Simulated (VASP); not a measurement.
Here is a VASP 6.6.1 calculation.

The input POSCAR:

```
BN
1.0
    2.5439493101      0.0000000000      0.0000000000
   -1.2719746550      2.2031247285      0.0000000000
    0.0000000000      0.0000000000      4.2078167837
B N
2 2
Direct
    0.6666666667      0.3333333333      0.0002035745
    0.3333333333      0.6666666667      0.5002035745
    0.6666666667      0.3333333333      0.3747964255
    0.3333333333      0.6666666667      0.8747964255
```

File INCAR.step1:

```
SYSTEM = BN
ALGO     = Normal         ! electronic algorithm
EDIFF    = 1E-8           ! SCF threshold, eV
ENCUT    = 500            ! plane-wave cutoff, eV
GGA      = PS             ! functional
ISMEAR   = 0              ! smearing method
LASPH    = .True.         ! aspherical terms in the spheres
LCHARG   = .False.        ! write CHGCAR
LREAL    = .False.        ! projectors in reciprocal space
LWAVE    = .True.         ! write WAVECAR
NELM     = 60             ! most SCF steps
PREC     = Accurate       ! precision mode
SIGMA    = 0.01           ! smearing width, eV
```

Contents of INCAR.step2:

```
SYSTEM = BN
ALGO     = Exact          ! electronic algorithm
EDIFF    = 1E-8           ! SCF threshold, eV
ENCUT    = 500            ! plane-wave cutoff, eV
GGA      = PS             ! functional
ISMEAR   = 0              ! smearing method
ISTART   = 1            
LASPH    = .True.         ! aspherical terms in the spheres
LCHARG   = .False.        ! write CHGCAR
LOPTICS  = .True.         ! frequency-dependent dielectric function
LREAL    = .False.        ! projectors in reciprocal space
LWAVE    = .True.         ! write WAVECAR
NBANDS   = 38             ! bands
NELM     = 1              ! most SCF steps
PREC     = Accurate       ! precision mode
SIGMA    = 0.01           ! smearing width, eV
```

Contents of INCAR.step3:

```
SYSTEM = BN
ALGO     = EVGW0          ! electronic algorithm
EDIFF    = 1E-8           ! SCF threshold, eV
ENCUT    = 500            ! plane-wave cutoff, eV
ENCUTGW  = 100.0          ! cutoff of the response function
GGA      = PS             ! functional
ISMEAR   = 0              ! smearing method
ISTART   = 1            
LASPH    = .True.         ! aspherical terms in the spheres
LCHARG   = .False.        ! write CHGCAR
LREAL    = .False.        ! projectors in reciprocal space
LWAVE    = .False.        ! write WAVECAR
NBANDS   = 38             ! bands
NBANDSGW = 16           
NELMGW   = 1            
NOMEGA   = 48             ! frequency points
PREC     = Accurate       ! precision mode
PRECFOCK = Fast         
SIGMA    = 0.01           ! smearing width, eV
```

File KPOINTS:

```
k-points
0
Gamma
  6 6 4
  0 0 0
```

Potentials or basis: VASP PAW PBE potentials, release 64 (B_GW, N_GW).

Command:

```console
$ cat potpaw_PBE.64/B_GW/POTCAR potpaw_PBE.64/N_GW/POTCAR > POTCAR
$ cp INCAR.step1 INCAR
$ mpirun -np 1 vasp_std > vasp.out
$ cp INCAR.step2 INCAR
$ mpirun -np 1 vasp_std > vasp.out
$ cp INCAR.step3 INCAR
$ mpirun -np 1 vasp_std > vasp.out
```

(1) Predict the quasiparticle gap.

(2) Estimate the least direct quasiparticle gap.

(3) Estimate the least direct gap of the starting levels on the mesh.

(4) What does it give for the band gap of the starting levels on the mesh?

Answers

(1) 6.49 eV.

(2) 10.16 eV.

(3) 8.22 eV.

(4) 4.97 eV.

Caveat: the k points lie up to 0.48 Å⁻¹ apart; bands, screening cutoff and mesh are small and nothing is extrapolated, so the quasiparticle values aren't converged.

Timing: the VASP run behind this (4 atoms in its input) took 3.6 min (wall time) on one MPI rank of Intel Xeon 8259CL. The host was shared with other jobs, which can slow a run.
